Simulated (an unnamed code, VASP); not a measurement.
## C in VASP and in the unnamed code

```
CELL_PARAMETERS angstrom
1.22790 -2.12559 0.00000
1.22790 2.12559 0.00000
0.00000 0.00000 6.73788
ATOMIC_POSITIONS crystal
C 0.58332 0.41668 0.74999
C 0.08332 0.91668 0.25001
C 0.41668 0.58332 0.25001
C 0.91668 0.08332 0.74999
```

Alike in both runs: functional r2SCAN; dispersion rVV10; k mesh 21 × 21 × 6; occupations gaussian, width 0.1 eV; no spin polarisation.

The unnamed code relaxed the structure, and its values are those at the end. VASP's run is a single point on that final structure, the one shown.

|  | VASP | unnamed code |
| --- | --- | --- |
| version | VASP 6.6.1 | unnamed code |
| potentials or method | VASP PAW PBE potentials, release 64 (C) | scalar-relativistic, plane waves, PAW |
| plane-wave cutoff (eV) | 660 | 500 |
| valence electrons in the cell | 16 | 16 |

The unnamed code gave:

```
gap on the k mesh at the Fermi level (eV) : 0.01
least direct gap on the mesh (eV)         : 0.01
pressure (GPa)                            : 0.0
```

Q: Estimate VASP's values.

A: gap on the k mesh at the Fermi level (eV): 0.01; least direct gap on the mesh (eV): 0.01; pressure (GPa): 0.1.

VASP's potentials were made for PBE, not for r2SCAN.

How long it took:

- unnamed code: 6.0 min of wall time on 2 threads of an AMD EPYC (Zen 3), started by `dft run input.yaml --threads 2 --pin off --max-ram 5120MiB --backend cpu --events-out ev --progress --plain --runs-dir out`.

Each run was timed once on a host shared with other jobs, which can slow it. The unnamed code's time covers its whole relaxation, of 9 steps. The unnamed code was a development build.
